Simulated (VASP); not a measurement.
# AlNi (Pm-3m) in VASP: further runs

AlNi is run at these levels: SCAN; tasks: single point.

Everything below comes from runs of VASP 6.6.1. Logs are shortened: lines on timing, memory, paths and dates and some standing lists are left out, and cuts for length are marked.

### 1 The cell of the first run

Symmetry: Pm-3m, No. 221, cubic system. The conventional cell has a = 2.881 Å, b = 2.881 Å, c = 2.881 Å, α = 90.00°, β = 90.00°, γ = 90.00°. Ni (site symmetry m-3m) has 8 Al at 2.50 Å and 6 Ni at 2.88 Å within 3.3 Å. Al (site symmetry m-3m) has 8 Ni at 2.50 Å and 6 Al at 2.88 Å within 3.3 Å.

### 2 Single point, SCAN, collinear spin, ferromagnetic start

INCAR

```
METAGGA = SCAN
ISPIN = 2
MAGMOM = 1 0
LORBIT = 11
ISMEAR = -5
LWAVE = False
LCHARG = False
NBANDS = 28
PREC = Accurate
LASPH = True
LREAL = False
ALGO = Normal
EDIFF = 1E-6
NELM = 200
GGA_COMPAT = False
ENCUT = 310
LMAXMIX = 4
LMIXTAU = True
NEDOS = 2001
KPAR = 4
```

KPOINTS

```
Automatic mesh
0
Gamma
  13 13 13
  0 0 0
```

POSCAR

```
AlNi
1.0
    2.8810000000      0.0000000000      0.0000000000
    0.0000000000      2.8810000000      0.0000000000
    0.0000000000      0.0000000000      2.8810000000
Ni Al
1 1
Direct
    0.5000000000      0.5000000000      0.5000000000
    0.0000000000      0.0000000000      0.0000000000
```

Potentials or basis: VASP PAW PBE potentials, release 64 (Ni, Al).

On the command line:

```sh
cat potpaw_PBE.64/Ni/POTCAR potpaw_PBE.64/Al/POTCAR > POTCAR
mpirun -np 4 vasp_std > vasp.out
```

OUTCAR:

```text
METAGGA = SCAN
   ISPIN = 2
   LORBIT = 11
   ISMEAR = -5
   PREC = Accurate
   LASPH = True
   LREAL = False
   EDIFF = 1E-6
   NELM = 200
   ENCUT = 310

 Found     84 irreducible k-points:

 Following reciprocal coordinates:
            Coordinates               Weight
  0.000000  0.000000  0.000000      1.000000
  0.076923  0.000000  0.000000      6.000000
  0.153846  0.000000  0.000000      6.000000
  0.230769  0.000000  0.000000      6.000000
  0.307692  0.000000  0.000000      6.000000
  0.384615  0.000000  0.000000      6.000000
   k-points           NKPTS =     84   k-points in BZ     NKDIM =     84   number of bands    NBANDS=     28
   number of dos      NEDOS =   2001   number of ions     NIONS =      2
   total plane-waves  NPLWV =   5832
   dimension x,y,z NGX =    18 NGY =   18 NGZ =   18
   dimension x,y,z NGXF=    36 NGYF=   36 NGZF=   36
   ions per type =               1   1
   NGX,Y,Z   is equivalent  to a cutoff of  10.39, 10.39, 10.39 a.u.
   NGXF,Y,Z  is equivalent  to a cutoff of  20.77, 20.77, 20.77 a.u.
 SYSTEM =  unknown system
   PREC   = accura    normal or accurate (medium, high low for compatibility)
   ISTART =      0    job   : 0-new  1-cont  2-samecut
   ICHARG =      2    charge: 1-file 2-atom 10-const
   ISPIN  =      2    spin polarized calculation?
   LNONCOLLINEAR =      F non collinear calculations
   LSORBIT =      F    spin-orbit coupling
   LASPH  =      T    aspherical Exc in radial PAW
   ENCUT  =  310.0 eV  22.78 Ry    4.77 a.u.   4.14  4.14  4.14*2*pi/ulx,y,z
   NELM   =    200;   NELMIN=  2; NELMDL= -5     # of ELM steps
   EDIFF  = 0.1E-05   stopping-criterion for ELM
   LREAL  =      F    real-space projection
   EDIFFG = 0.1E-04   stopping-criterion for IOM
   NSW    =      0    number of steps for IOM
   IBRION =     -1    ionic relax: 0-MD 1-quasi-New 2-CG
   NFREE  =      0    steps in history (QN), initial steepest desc. (CG)
   ISIF   =      2    stress and relaxation
   ISYM   =      2    0-nonsym 1-usesym 2-fastsym
   POTIM  = 0.5000    time-step for ionic-motion
   TEBEG  =    0.0;   TEEND  =   0.0 temperature during run

   SCALEE = 1.0000    scale energy and forces
   PSTRESS=    0.0 pullay stress
   NELECT =      13.0000    total number of electrons
   NUPDOWN=      -1.0000    fix difference up-down
   EMIN   =  10.00;   EMAX   =-10.00  energy-range for DOS
   EFERMI =   0.00;   METHOD = LEGACY
   ISMEAR =    -5;   SIGMA  =   0.20  broadening in eV -4-tet -1-fermi 0-gaus
   EFERMI_NEDOS =   21; number of points for ismear=-14 and -15
   IALGO  =     38    algorithm
   IMIX   =      4    mixing-type and parameters
     AMIX     =   0.40;   BMIX     =  1.00
     AMIX_MAG =   1.60;   BMIX_MAG =  1.00
  volume/ion in A,a.u.               =      11.96        80.69
  Fermi-wavevector in a.u.,A,eV,Ry     =   1.336122  2.524904 24.289410  1.785221
  Thomas-Fermi vector in A             =   2.464773
   LORBIT       =     11    0 simple, 1 ext, 2 COOP (PROOUT), +10 PAW based schemes
   METAGGA = SCAN    functional components
   LHFCALC =     F    Hartree Fock is set to
   AEXX    =    0.0000 exact exchange contribution
   IVDW    =     0    specifies the selected vdW correction
   LEPSILON=     F    determine dielectric tensor
   LRPA    =     F    only Hartree local field effects (RPA)

   CSHIFT  =0.1000    complex shift for real part using Kramers Kronig

   OMEGAMAX=  -1.0    maximum frequency
 spin polarized calculation
 Fermi weights with tetrahedron method with Bloechl corrections
  energy-cutoff  :      310.00
  volume of cell :       23.91
 maximum number of plane-waves:       305
 NGX is ok and might be reduce to    18

 number of electron      13.0000077 magnetization       0.0000542

 number of electron      13.0000077 magnetization      -0.0000139

 Free energy of the ion-electron system (eV)
  ---------------------------------------------------
  ext. energy  EPLUGINS =         0.00000000
  ---------------------------------------------------
  free energy    TOTEN  =       -25.41189185 eV

  energy without entropy =      -25.41189185  energy(sigma->0) =      -25.41189185

 E-fermi :   9.8297     XC(G=0): -12.9649

 val. band max:        9.8585913782   @ k =   0.3846   0.3077   0.1538
 cond. band min:       9.9071341239   @ k =   0.3077   0.0000   0.0000
 fundamental gap:      0.0485427457
 Fermi energy:         9.8296527651

 spin component 1

 k-point     1 :       0.0000    0.0000    0.0000
  band No.  band energies     occupation
      1      -1.7633      1.00000
      2       6.4657      1.00000
      3       6.4657      1.00000
      4       8.1936      1.00000
      5       8.1936      1.00000
      6       8.1936      1.00000
[... 10 lines left out ...]
     17      34.1790      0.00000
     18      34.1790      0.00000
[... 88 lines left out ...]
      2       4.5500      1.00000
      3       6.8842      1.00000
      4       7.5411      1.00000
      5       7.5411      1.00000
      6       8.2744      1.00000
[... 10 lines left out ...]
     17      33.2540      0.00000
     18      37.9015      0.00000

 [... further k-points ...]

 spin component 2

 k-point     1 :       0.0000    0.0000    0.0000
  band No.  band energies     occupation
      1      -1.7633      1.00000
      2       6.4657      1.00000
      3       6.4657      1.00000
      4       8.1936      1.00000
      5       8.1936      1.00000
      6       8.1936      1.00000
[... 10 lines left out ...]
     17      34.1790      0.00000
     18      34.1790      0.00000
[... 88 lines left out ...]
      2       4.5500      1.00000
      3       6.8841      1.00000
      4       7.5411      1.00000
      5       7.5411      1.00000
      6       8.2744      1.00000
[... 10 lines left out ...]
     17      33.2541      0.00000
     18      37.9015      0.00000

 [... further k-points ...]

 [bands above 18 left out]

------------------------ aborting loop because EDIFF is reached ----------------------------------------

  FORCE on cell =-STRESS in cart. coord.  units (eV):
  Direction    XX          YY          ZZ          XY          YZ          ZX
  --------------------------------------------------------------------------------------
  -------------------------------------------------------------------------------------
  Total       -0.8829978     -0.8829978     -0.8829978     -0.0000000      0.0000000      0.0000000
  in kB      -59.1616700    -59.1616700    -59.1616700     -0.0000000      0.0000000      0.0000000
  external PRESSURE =     -59.1616700 kB  Pullay stress =       0.0000000 kB

 VOLUME and BASIS-vectors are now :
 -----------------------------------------------------------------------------
  energy-cutoff  :      310.00
  volume of cell :       23.91
      direct lattice vectors                 reciprocal lattice vectors
     2.881000000  0.000000000  0.000000000     0.347101701  0.000000000  0.000000000
     0.000000000  2.881000000  0.000000000     0.000000000  0.347101701  0.000000000
     0.000000000  0.000000000  2.881000000     0.000000000  0.000000000  0.347101701

 POSITION                                       TOTAL-FORCE (eV/Angst)
 -----------------------------------------------------------------------------------
      1.44050      1.44050      1.44050         0.000000      0.000000      0.000000
      0.00000      0.00000      0.00000         0.000000      0.000000      0.000000
 -----------------------------------------------------------------------------------
    total drift:                                0.000000     -0.000000      0.000000

  FREE ENERGIE OF THE ION-ELECTRON SYSTEM (eV)
  ---------------------------------------------------
  free  energy   TOTEN  =       -25.4118918451 eV

  energy  without entropy=      -25.4118918451  energy(sigma->0) =      -25.41189185

 total charge

# of ion       s       p       d       tot
------------------------------------------
    1        0.502   0.549   8.455   9.506
    2        0.386   0.425   0.000   0.812
--------------------------------------------------
tot          0.888   0.974   8.455  10.317

 magnetization (x)

# of ion       s       p       d       tot
------------------------------------------
    1        0.000   0.000  -0.000  -0.000
    2       -0.000  -0.000   0.000  -0.000
--------------------------------------------------
tot          0.000  -0.000  -0.000  -0.000
```

stdout:

```text
POSCAR found type information on POSCAR NiAl
 POSCAR found :  2 types and       2 ions
 scaLAPACK will be used
 -----------------------------------------------------------------------------
[... 23 lines left out ...]
|     Tetrahedron method does not include variations of the Fermi             |
|     occupations, so forces and stress will be inaccurate. We suggest        |
|     using a different smearing scheme ISMEAR = 1 or 2 for metals in         |
|     relaxations.                                                            |
|                                                                             |
 -----------------------------------------------------------------------------
```

Run time: 40 s. Hardware: 4 MPI ranks of AMD EPYC 9R45 (Zen 5), shared host; peak memory 0.13 GiB.

Results:

```yaml
Free_energy: -25.4119 eV
Net_moment: 0.00 μB per cell
Valence_electrons_inside_the_program's_atomic_spheres: Ni 9.51; Al 0.81
Density_of_states_at_the_Fermi_level: 0.41 states/eV/atom
```

Caveat: the cutoff is under 1.25 times the usual one of these potentials, so pressure, stress and relaxed cells hold a basis-set (Pulay) error; the moments typed at the start vanished in this run; the PAW data sets were made with another functional, which shifts forces and pressure a little; tetrahedron occupations give inexact forces and stress in metals.

### 3 Single point, SCAN, collinear spin, ferromagnetic start

INCAR, as its differences from that of step 2:

```diff
@@ -15,6 +15,6 @@
 GGA_COMPAT = False
-ENCUT = 310
+ENCUT = 540
 LMAXMIX = 4
 LMIXTAU = True
-NEDOS = 2001
+NEDOS = 4001
 KPAR = 4
```

KPOINTS

```
Automatic mesh
0
Gamma
  28 28 28
  0 0 0
```

POSCAR is that of step 2.

Potentials or basis: VASP PAW PBE potentials, release 64 (Ni, Al).

On the command line:

```sh
cat potpaw_PBE.64/Ni/POTCAR potpaw_PBE.64/Al/POTCAR > POTCAR
mpirun -np 4 vasp_std > vasp.out
```

Wall time 13 min (4 MPI ranks of AMD EPYC 9R45 (Zen 5), shared host); peak memory 0.79 GiB.

Results (log left out):

| Property | Result |
| --- | --- |
| Free energy | -25.4167 eV |
| Pressure | -5.8 GPa |
| Net moment | 0.00 μB per cell |
| Valence electrons inside the program's atomic spheres | Ni 9.52; Al 0.81 |
| Density of states at the Fermi level | 0.40 states/eV/atom |

Levels at points of the mesh, in eV from the Fermi level:
Spin up:
```
           k point  band 4  band 5  band 6  band 7  band 8  band 9  band 10  band 11
(0.00, 0.00, 0.00)   -1.62   -1.62   -1.62    5.71    5.71    5.71     8.53     8.53
(0.50, 0.00, 0.00)   -2.35   -2.35   -1.52   -0.65    8.82   10.33    10.33    11.39
(0.50, 0.50, 0.00)   -3.00   -2.17   -2.17   -1.02    1.46    2.70    12.91    15.70
```
Spin down:
```tsv
k point	band 3	band 4	band 5	band 6	band 7	band 8	band 9	band 10	band 11	band 12
(0.00, 0.00, 0.00)	-3.34	-1.62	-1.62	-1.62	5.71	5.71	5.71	8.53	8.53	14.51
(0.50, 0.00, 0.00)	-2.86	-2.35	-2.35	-1.52	-0.65	8.82	10.33	10.33	11.39	11.39
(0.50, 0.50, 0.00)	-3.00	-3.00	-2.17	-2.17	-1.02	1.46	2.70	12.91	15.70	15.70
```

Caveat: the cell stands under tension; the moments typed at the start vanished in this run; the PAW data sets were made with another functional, which shifts forces and pressure a little; tetrahedron occupations give inexact forces and stress in metals.
